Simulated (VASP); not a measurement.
# SiNi (Pm-3m) in VASP: a series of runs, part 2 of 2

VASP 6.6.1. Earlier steps stand in the parts before.

## 3. Relaxation of cell and atoms, PBE

This run uses another cell than the first one, of 11.41 Å³/atom, 0.998 times its volume.

File INCAR:

```
SYSTEM = SiNi
PREC = Accurate
ENCUT = 600
EDIFF = 1E-6
ISMEAR = 0
SIGMA = 0.1
LREAL = .False.
LASPH = .True.
NELM = 60
ALGO = Normal
ISIF = 3
LWAVE = .False.
LCHARG = .False.
GGA = PE
IBRION = 2
NSW = 80
EDIFFG = -0.015
```

File KPOINTS:

```
Automatic mesh
0
Gamma
  8 8 8
  0 0 0
```

File POSCAR:

```
SiNi
1.0
   -2.8360365588      2.8360365588      2.8360365588
    2.8360365588     -2.8360365588      2.8360365588
    2.8360365588      2.8360365588     -2.8360365588
Si Ni
4 4
Direct
    0.5000000000      0.5000000000      0.5000000000
    0.0000000000      0.0000000000      0.5000000000
    0.0000000000      0.5000000000      0.0000000000
    0.5000000000      0.0000000000      0.0000000000
    0.0000000000      0.5000000000      0.5000000000
    0.5000000000      0.0000000000      0.5000000000
    0.5000000000      0.5000000000      0.0000000000
    0.0000000000      0.0000000000      0.0000000000
```

Potentials or basis: VASP PAW PBE potentials, release 64 (Si, Ni).

On the command line:

```bash
$ cat potpaw_PBE.64/Si/POTCAR potpaw_PBE.64/Ni/POTCAR > POTCAR
$ mpirun -np 1 vasp_std > vasp.out
```

OUTCAR:

```text
SYSTEM = SiNi
   PREC = Accurate
   ENCUT = 600
   EDIFF = 1E-6
   ISMEAR = 0
   LREAL = .False.
   LASPH = .True.
   NELM = 60
   ISIF = 3
   GGA = PE
   IBRION = 2
   NSW = 80
   EDIFFG = -0.015

 ion  position               nearest neighbor table
   1  0.500  0.500  0.500-   5 2.46   6 2.46   7 2.46   8 2.46   7 2.46   6 2.46   5 2.46   8 2.46
                             4 2.84   4 2.84   2 2.84   3 2.84   2 2.84   3 2.84
   2  0.000  0.000  0.500-   5 2.46   6 2.46   7 2.46   8 2.46   8 2.46   5 2.46   6 2.46   7 2.46
                             4 2.84   3 2.84   1 2.84   4 2.84   1 2.84   3 2.84
   3  0.000  0.500  0.000-   5 2.46   6 2.46   7 2.46   8 2.46   5 2.46   8 2.46   7 2.46   6 2.46
                             4 2.84   2 2.84   1 2.84   1 2.84   4 2.84   2 2.84
   4  0.500  0.000  0.000-   5 2.46   6 2.46   7 2.46   8 2.46   6 2.46   7 2.46   8 2.46   5 2.46
                             3 2.84   1 2.84   1 2.84   2 2.84   3 2.84   2 2.84
   5  0.000  0.500  0.500-   1 2.46   2 2.46   3 2.46   4 2.46   3 2.46   2 2.46   1 2.46   4 2.46
                             7 2.84   8 2.84   8 2.84   7 2.84   6 2.84   6 2.84
   6  0.500  0.000  0.500-   1 2.46   2 2.46   3 2.46   4 2.46   4 2.46   1 2.46   2 2.46   3 2.46
                             7 2.84   7 2.84   8 2.84   8 2.84   5 2.84   5 2.84
   7  0.500  0.500  0.000-   1 2.46   2 2.46   3 2.46   4 2.46   1 2.46   4 2.46   3 2.46   2 2.46
                             6 2.84   6 2.84   8 2.84   5 2.84   8 2.84   5 2.84
   8  0.000  0.000  0.000-   1 2.46   2 2.46   3 2.46   4 2.46   2 2.46   3 2.46   4 2.46   1 2.46
                             6 2.84   5 2.84   7 2.84   6 2.84   7 2.84   5 2.84

  LATTYP: Found a body centered cubic cell.
 ALAT       =     5.6720731176

  Lattice vectors:

 A1 = (  -2.8360365588,   2.8360365588,   2.8360365588)
 A2 = (   2.8360365588,  -2.8360365588,   2.8360365588)
 A3 = (   2.8360365588,   2.8360365588,  -2.8360365588)

Analysis of symmetry for initial positions (statically):
=====================================================================
 Subroutine PRICEL returns following result:

  LATTYP: Found a simple cubic cell.
 ALAT       =     2.8360365588

[... 164 lines left out ...]
   GGA     = PE    functional components
   LHFCALC =     F    Hartree Fock is set to
   AEXX    =    0.0000 exact exchange contribution
   IVDW    =     0    specifies the selected vdW correction
   LEPSILON=     F    determine dielectric tensor
   LRPA    =     F    only Hartree local field effects (RPA)
 conjugate gradient relaxation of ions
 non-spin polarized calculation
 Gauss-broadening in eV      SIGMA  =   0.10
  energy-cutoff  :      600.00
  volume of cell :       91.24
 maximum number of plane-waves:      3067
   NGX = 19   NGY = 19   NGZ = 19

--------------------------------------- Ionic step        1  -------------------------------------------

 number of electron      55.9999985 magnetization

 Free energy of the ion-electron system (eV)
  ---------------------------------------------------
  ext. energy  EPLUGINS =         0.00000000
  ---------------------------------------------------
  free energy    TOTEN  =       -45.83298809 eV

  energy without entropy =      -45.81773162  energy(sigma->0) =      -45.82535986

------------------------ aborting loop because EDIFF is reached ----------------------------------------

  FORCE on cell =-STRESS in cart. coord.  units (eV):
  Direction    XX          YY          ZZ          XY          YZ          ZX
  --------------------------------------------------------------------------------------
  -------------------------------------------------------------------------------------
  Total        0.2289015      0.2289015      0.2289015      0.0000000      0.0000000     -0.0000000
  in kB        4.0194228      4.0194228      4.0194228      0.0000000      0.0000000     -0.0000000
  external PRESSURE =       4.0194228 kB  Pullay stress =       0.0000000 kB
[... 71 lines left out ...]
--------------------------------------- Ionic step        3  -------------------------------------------

 number of electron      55.9999989 magnetization

 Free energy of the ion-electron system (eV)
  ---------------------------------------------------
  ext. energy  EPLUGINS =         0.00000000
  ---------------------------------------------------
  free energy    TOTEN  =       -45.83328617 eV

  energy without entropy =      -45.81801435  energy(sigma->0) =      -45.82565026

 E-fermi :  11.8994     XC(G=0): -12.5800

 val. band max:       11.8832309355   @ k =  -0.2500   0.2500   0.1250
 cond. band min:      11.9149105414   @ k =  -0.1250   0.1250   0.1250
 fundamental gap:      0.0316796058
 Fermi energy:        11.8993603704

 k-point     1 :       0.0000    0.0000    0.0000
  band No.  band energies     occupation
      1      -2.1830      2.00000
      2       3.6168      2.00000
      3       3.6168      2.00000
      4       3.6168      2.00000
      5       6.5284      2.00000
      6       6.5284      2.00000
[... 853 lines left out ...]
     32      14.7973      0.00000
     33      14.9920      0.00000

 [... further k-points ...]
[... 5 lines left out ...]
  --------------------------------------------------------------------------------------
  -------------------------------------------------------------------------------------
  Total        0.0088565      0.0088565      0.0088565      0.0000000     -0.0000000     -0.0000000
  in kB        0.1551284      0.1551284      0.1551284      0.0000000     -0.0000000     -0.0000000
  external PRESSURE =       0.1551284 kB  Pullay stress =       0.0000000 kB
[... 23 lines left out ...]
  FREE ENERGIE OF THE ION-ELECTRON SYSTEM (eV)
  ---------------------------------------------------
  free  energy   TOTEN  =       -45.8332861683 eV

  energy  without entropy=      -45.8180143507  energy(sigma->0) =      -45.82565026

 reached required accuracy - stopping structural energy minimisation
```

OSZICAR:

```text
N       E                     dE             d eps       ncg     rms          rms(c)
DAV:   1     0.393860479733E+03    0.39386E+03   -0.26979E+04  1914   0.223E+03
DAV:   2    -0.181894655859E+02   -0.41205E+03   -0.40448E+03  1914   0.431E+02
DAV:   3    -0.501093513613E+02   -0.31920E+02   -0.30773E+02  2089   0.141E+02
[... 25 lines left out ...]
DAV:   3    -0.458333334358E+02    0.51888E-02   -0.26666E-02  2642   0.220E+00    0.784E-02
DAV:   4    -0.458332998595E+02    0.33576E-04   -0.67122E-04  1946   0.133E-01    0.296E-02
DAV:   5    -0.458332880073E+02    0.11852E-04   -0.38724E-05  2785   0.680E-02    0.140E-02
DAV:   6    -0.458332864984E+02    0.15090E-05   -0.50743E-06  2027   0.154E-02    0.400E-03
DAV:   7    -0.458332861683E+02    0.33009E-06   -0.82404E-07  1058   0.927E-03
   3 F= -.45833286E+02 E0= -.45825650E+02  d E =-.298076E-03
```

CONTCAR:

```text
SiNi
   1.00000000000000
    -2.8384005597307400    2.8384005597307400    2.8384005597307400
     2.8384005597307400   -2.8384005597307400    2.8384005597307400
     2.8384005597307400    2.8384005597307400   -2.8384005597307400
  Si              Ni
     4     4
Direct
     0.5000000000000000    0.5000000000000000    0.5000000000000000
     0.0000000000000000    0.0000000000000000    0.5000000000000000
     0.0000000000000000    0.5000000000000000    0.0000000000000000
     0.5000000000000000    0.0000000000000000    0.0000000000000000
     0.0000000000000000    0.5000000000000000    0.5000000000000000
     0.5000000000000000    0.0000000000000000    0.5000000000000000
     0.5000000000000000    0.5000000000000000    0.0000000000000000
     0.0000000000000000    0.0000000000000000    0.0000000000000000

  0.00000000E+00  0.00000000E+00  0.00000000E+00
  0.00000000E+00  0.00000000E+00  0.00000000E+00
  0.00000000E+00  0.00000000E+00  0.00000000E+00
  0.00000000E+00  0.00000000E+00  0.00000000E+00
  0.00000000E+00  0.00000000E+00  0.00000000E+00
  0.00000000E+00  0.00000000E+00  0.00000000E+00
  0.00000000E+00  0.00000000E+00  0.00000000E+00
  0.00000000E+00  0.00000000E+00  0.00000000E+00
```

Run time: 3.4 min. Hardware: 1 thread of Intel Xeon Platinum 8375C at 2.90GHz (Ice Lake), shared host; peak memory 0.29 GiB.

Results:

* Free energy: -45.8333 eV
* Relaxed volume: 11.43 Å³/atom
* Relaxed cell: a = 4.916 Å, b = 4.916 Å, c = 4.916 Å, α = 109.47°, β = 109.47°, γ = 109.47°
* Space group after relaxing (to 0.05 Å): Pm-3m (No. 221)
* Energy gained by relaxing: 0.0 meV/atom
* Ionic steps: 3
* Pressure after relaxing: 0.0 GPa
* Band gap on the k mesh: zero (band 28 reaches 12.75 eV, above the bottom of band 29 at 11.25 eV)

The path:
```csv
step,energy change (eV),largest force (eV/Å),pressure (GPa),volume (Å³)
1,0.0000,0.0000,0.40,91.24
2,-0.0002,0.0000,-0.26,91.62
3,-0.0003,0.0000,0.02,91.47
```

Final structure:
```yaml
crystal:
  lattice:
    - [-2.83840, 2.83840, 2.83840]
    - [2.83840, -2.83840, 2.83840]
    - [2.83840, 2.83840, -2.83840]
  atoms:
    - { symbol: Si, position: [0.50000, 0.50000, 0.50000] }
    - { symbol: Si, position: [0.00000, 0.00000, 0.50000] }
    - { symbol: Si, position: [0.00000, 0.50000, 0.00000] }
    - { symbol: Si, position: [0.50000, 0.00000, 0.00000] }
    - { symbol: Ni, position: [0.00000, 0.50000, 0.50000] }
    - { symbol: Ni, position: [0.50000, 0.00000, 0.50000] }
    - { symbol: Ni, position: [0.50000, 0.50000, 0.00000] }
    - { symbol: Ni, position: [0.00000, 0.00000, 0.00000] }
```
